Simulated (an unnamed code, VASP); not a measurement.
## Two plane-wave programs on SnO2

File INCAR:

```
PREC     = Accurate       # precision mode
ENCUT    = 520            # plane-wave cutoff, eV
EDIFF    = 1E-6           # SCF threshold, eV
ISMEAR   = 0              # smearing method
SIGMA    = 0.05           # smearing width, eV
LREAL    = F              # projectors in reciprocal space
LASPH    = T              # aspherical terms in the spheres
NELM     = 80             # most SCF steps
ALGO     = Normal         # electronic algorithm
ISIF     = 2              # what is computed and relaxed
LWAVE    = F              # write WAVECAR
LCHARG   = T              # write CHGCAR
GGA      = PE             # functional
LELF     = T              # ELF
LVHAR    = T            
NBANDS   = 64             # bands
```

File KPOINTS:

```
Automatic mesh
0
Gamma
  6 8 3
```

Contents of POSCAR:

```
SnO2
1.0
    0.0000000000     -4.8277049970      0.0000000000
    0.0000000000      0.0000000000     -3.2379909379
    9.6554099939      0.0000000000     -0.6475981876
Sn O
4 8
Direct
    1.0000000000     -0.1403300000      0.7016500000
    1.0000000000     -0.0403300000      0.2016500000
    0.5000000000      0.3096700000      0.9516500000
    0.5000000000      0.4096700000      0.4516500000
    0.6933949136     -0.1709905086      0.8549525432
    0.6933949136     -0.0709905086      0.3549525432
    0.1933949136      0.3403305086      0.7983474568
    0.1933949136      0.4403305086      0.2983474568
    0.3066050864     -0.0096694914      0.0483474568
    0.3066050864     -0.1096694914      0.5483474568
    0.8066050864      0.4790094914      0.1049525432
    0.8066050864      0.3790094914      0.6049525432
```

Input for the unnamed code:

```yaml
crystal:
  lattice:
    - [0.0, -4.827704997, 0.0]
    - [0.0, 0.0, -3.2379909379]
    - [9.6554099939, 0.0, -0.6475981876]
  atoms:
    - { symbol: Sn, position: [1.0, -0.14033, 0.70165] }
    - { symbol: Sn, position: [1.0, -0.04033, 0.20165] }
    - { symbol: Sn, position: [0.5, 0.30967, 0.95165] }
    - { symbol: Sn, position: [0.5, 0.40967, 0.45165] }
    - { symbol: O, position: [0.6933949136, -0.1709905086, 0.8549525432] }
    - { symbol: O, position: [0.6933949136, -0.0709905086, 0.3549525432] }
    - { symbol: O, position: [0.1933949136, 0.3403305086, 0.7983474568] }
    - { symbol: O, position: [0.1933949136, 0.4403305086, 0.2983474568] }
    - { symbol: O, position: [0.3066050864, -0.0096694914, 0.0483474568] }
    - { symbol: O, position: [0.3066050864, -0.1096694914, 0.5483474568] }
    - { symbol: O, position: [0.8066050864, 0.4790094914, 0.1049525432] }
    - { symbol: O, position: [0.8066050864, 0.3790094914, 0.6049525432] }
basis:
  ecutwfc: 420
kpoints:
  mp_grid: { grid: [6, 8, 3] }
hamiltonian:
  xc: pbe
scf:
  occupations: { method: gaussian, width: 0.05 }
output:
  forces: true
  stress: true
  eigenvalues: true
  write_density: true
  write_potential: true
  elf: true
  volumetric_format: npy
```

Alike in both runs: task single point; functional PBE; k mesh 6 × 8 × 3; occupations gaussian, width 0.05 eV; no spin polarisation.

|  | VASP | unnamed code |
| --- | --- | --- |
| version | VASP 6.6.1 | unnamed code |
| potentials or method | VASP PAW PBE potentials, release 64 (Sn_d, O) | scalar-relativistic, plane waves, PAW |
| plane-wave cutoff (eV) | 520 | 420 |
| valence electrons in the cell | 104 | 104 |

|  | VASP | unnamed code | unnamed code less VASP |
| --- | --- | --- | --- |
| gap on the k mesh at the Fermi level (eV) | 0.73 | 0.75 | +0.018 |
| least direct gap on the mesh (eV) | 0.73 | 0.75 | +0.018 |
| pressure (GPa) | 8.5 | 8.6 | +0.05 |
| traceless stress, the component that is largest in VASP (GPa) | 10.24 | 10.75 | +0.513 |
| rms of the force components (eV/Å) | 3.346 | 3.564 | +0.2183 |

Atom by atom the forces differ by 0.220 eV/Å (rms over components).

Cost of the runs:

- unnamed code: 15 s of wall time on 2 threads of an AMD EPYC 9R45 (Zen 5), started by `dft run input.yaml --threads 2 --pin off --max-ram 5120MiB --backend cpu --events-out ev --progress --plain --runs-dir out`.

Each time is that of a single run on a host shared with other jobs, which can slow it. A time includes anything else that the run computed. The unnamed code was a development build.
